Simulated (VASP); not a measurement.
CdO: single point with PBEsol

CdO:

```
Cd O
1.0
     0.00000    2.34529    2.34529
     2.34529    0.00000    2.34529
     2.34529    2.34529    0.00000
Cd O
1 1
Direct
  0.00000 0.00000 0.00000
  0.50000 0.50000 0.50000
```

| Item | Value |
| --- | --- |
| Program | VASP 6.6.1 |
| Task | single point |
| Functional | PBEsol |
| Potentials or basis | VASP PAW PBE potentials, release 64 (Cd, O) |
| Cutoff | 600 eV |
| k mesh | 9 × 9 × 9 |
| Occupations | fermi-dirac, width 0.05 eV |
| Spin | no spin polarisation |

The pressure is 1.3 GPa. The band gap on the k mesh is zero (bands 9 and 10 overlap by 0.48 eV).

Levels at points of the mesh, in eV from the Fermi level:
```
           k point  band 7  band 8  band 9  band 10  band 11  band 12
(0.00, 0.00, 0.00)   -1.53   -1.53   -1.53    -0.67    14.63    16.77
```

It took 15 s on 1 thread of Intel(R) Xeon(R) Platinum 8259CL CPU @ 2.50GHz (Skylake/Cascade Lake), with other jobs on the host, peak memory 0.16 GiB.

Caveat: semilocal functionals underestimate gaps, and a narrow one can read as zero; the PAW data sets were made with another functional, which shifts forces and pressure a little.
